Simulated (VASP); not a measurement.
AlN (a cell with a defect): single point with PBEsol

The system is AlN (a cell with a defect).

```xyz
62
Lattice="8.7554 0.0000 0.0000 0.0000 8.7554 0.0000 0.0000 0.0000 8.7554" Properties=species:S:1:pos:R:3 pbc="T T T"
Al    8.7263    8.7248    8.7279
Al    8.7522    8.7487    4.3864
Al    8.7524    4.3849    8.7537
Al    8.7463    4.3787    4.3808
Al    4.3850    8.7489    8.7539
Al    4.3794    8.7463    4.3809
Al    4.3797    4.3788    8.7475
Al    2.2201    2.2200    8.7100
Al    2.1809    2.1771    4.3697
Al    2.1851    6.5552    0.0020
Al    2.1984    6.5575    4.3984
Al    6.5572    2.1842    0.0004
Al    6.5569    2.1926    4.3953
Al    6.5637    6.5610    8.7400
Al    6.5496    6.5527    4.3874
Al    2.2189    8.7045    2.2204
Al    2.1835    0.0008    6.5609
Al    2.1863    4.3684    2.1874
Al    2.1996    4.3922    6.5551
Al    6.5599    0.0010    2.1845
Al    6.5639    8.7361    6.5651
Al    6.5532    4.3920    2.2011
Al    6.5465    4.3895    6.5479
Al    8.7085    2.2199    2.2216
Al    8.7544    2.1841    6.5583
Al    0.0009    6.5547    2.1863
Al    8.7390    6.5610    6.5645
Al    4.3677    2.1768    2.1818
Al    4.3937    2.1927    6.5581
Al    4.3977    6.5575    2.2002
Al    4.3862    6.5530    6.5515
N     1.0810    1.0810    5.4725
N     1.0861    5.4671    1.0872
N     1.0842    5.4754    5.4778
N     5.4712    1.0809    1.0822
N     5.4778    1.0803    5.4792
N     5.4767    5.4756    1.0856
N     5.5709    5.5814    5.5726
N     3.2693    3.2679    1.0895
N     3.1556    3.1489    5.5867
N     3.2757    7.6711    1.0800
N     3.2756    7.6714    5.4801
N     7.6736    3.2743    1.0796
N     7.6666    3.2765    5.4773
N     7.6706    7.6671    1.0959
N     7.6749    7.6722    5.4724
N     3.2672    1.0837    3.2686
N     3.2754    1.0759    7.6782
N     3.1640    5.5883    3.1656
N     3.2775    5.4757    7.6683
N     7.6771    1.0757    3.2767
N     7.6698    1.0934    7.6712
N     7.6670    5.4756    3.2786
N     7.6728    5.4679    7.6739
N     1.0886    3.2676    3.2705
N     1.0782    3.2743    7.6747
N     1.0784    7.6711    3.2769
N     1.0945    7.6673    7.6718
N     5.5853    3.1486    3.1567
N     5.4762    3.2765    7.6678
N     5.4787    7.6717    3.2772
N     5.4712    7.6724    7.6766
```

```yaml
Program: VASP 6.6.1
Task: single point
Functional: PBEsol
Potentials_or_basis: VASP PAW PBE potentials, release 64 (Al, N)
Cutoff: 520 eV
k_mesh: 1 × 1 × 1, shifted
Occupations: fermi-dirac, width 0.05 eV
Spin: collinear spin
```

* Pressure: 0.9 GPa
* Largest force: 0.154 eV/Å
* Net moment: 2.00 μB per cell
* Site moments: Al -0.00, +0.00 (each value once); N +0.02, +0.01, -0.00, +0.18, +0.00, +0.31, +0.03, +0.32 (each value once) μB
* Valence electrons inside the program's atomic spheres: Al 0.80, 0.83, 0.81, 0.82 (each value once); N 3.84, 3.80, 3.76, 3.83 (each value once)

Forces on the atoms (eV/Å):
```
Al   0.003 -0.002 -0.005
Al   0.003  0.002 -0.005
Al  -0.008 -0.029 -0.007
Al   0.021 -0.017 -0.012
Al  -0.005  0.001 -0.002
Al  -0.012  0.018 -0.013
Al  -0.013 -0.014  0.019
Al  -0.002  0.005 -0.022
Al  -0.017  0.004  0.001
Al   0.005 -0.005  0.015
Al  -0.005 -0.012 -0.034
Al   0.007  0.012  0.018
Al  -0.004  0.020 -0.025
Al   0.007  0.004  0.020
Al   0.085  0.060 -0.113
Al   0.004 -0.013  0.003
Al  -0.005  0.016  0.005
Al   0.012  0.032  0.014
Al  -0.006 -0.047  0.002
Al   0.000  0.011  0.004
Al   0.011  0.017  0.014
Al   0.012 -0.047 -0.009
Al   0.059 -0.114  0.057
Al  -0.014  0.007 -0.001
Al   0.021  0.013  0.011
Al   0.012  0.001  0.004
Al   0.014  0.004  0.012
Al   0.010  0.007 -0.011
Al  -0.018  0.019  0.000
Al  -0.048 -0.014 -0.008
Al  -0.117  0.057  0.077
N   -0.001 -0.009 -0.006
N   -0.021  0.016 -0.020
N   -0.007  0.005  0.007
N   -0.004 -0.005  0.001
N    0.002 -0.008  0.001
N    0.007  0.005 -0.010
N    0.030 -0.072  0.027
N    0.008  0.003  0.007
N    0.021  0.054  0.031
N    0.013 -0.002 -0.014
N    0.023 -0.015  0.006
N   -0.004  0.017 -0.009
N   -0.012  0.015  0.009
N   -0.005 -0.005  0.003
N   -0.034 -0.031  0.002
N    0.005  0.007  0.006
N    0.004 -0.007 -0.007
N   -0.026 -0.035 -0.036
N    0.013  0.013 -0.006
N   -0.013 -0.004  0.003
N   -0.008  0.001 -0.009
N   -0.011  0.011  0.015
N   -0.019  0.018 -0.022
N    0.002  0.006  0.008
N   -0.010  0.016  0.000
N   -0.014 -0.002  0.013
N    0.003 -0.003 -0.005
N    0.028  0.049  0.024
N    0.007  0.014 -0.009
N    0.010 -0.016  0.019
N    0.002 -0.029 -0.036
```

Stress tensor (GPa, compression positive):
```
 0.87 -0.02 -0.05
-0.02  0.92 -0.02
-0.05 -0.02  0.88
```

Levels at points of the mesh, in eV from the Fermi level:
Spin up:
| k point | band 121 | band 122 | band 123 | band 124 | band 125 | band 126 | band 127 | band 128 | band 129 | band 130 |
| --- | --- | --- | --- | --- | --- | --- | --- | --- | --- | --- |
| (0.25, 0.25, 0.25) | -1.31 | -0.81 | -0.80 | -0.77 | -0.53 | 2.60 | 2.73 | 2.73 | 3.21 | 3.28 |
Spin down:
```
           k point  band 121  band 122  band 123  band 124  band 125  band 126
(0.25, 0.25, 0.25)     -0.98     -0.70     -0.02      0.07      0.07      2.61
```

Run time: 8.5 min on 1 thread of AMD EPYC 9R45 96-Core Processor (Zen 5), on a shared host, peak memory 0.96 GiB.

Caveat: the PAW data sets were made with another functional, which shifts forces and pressure a little.
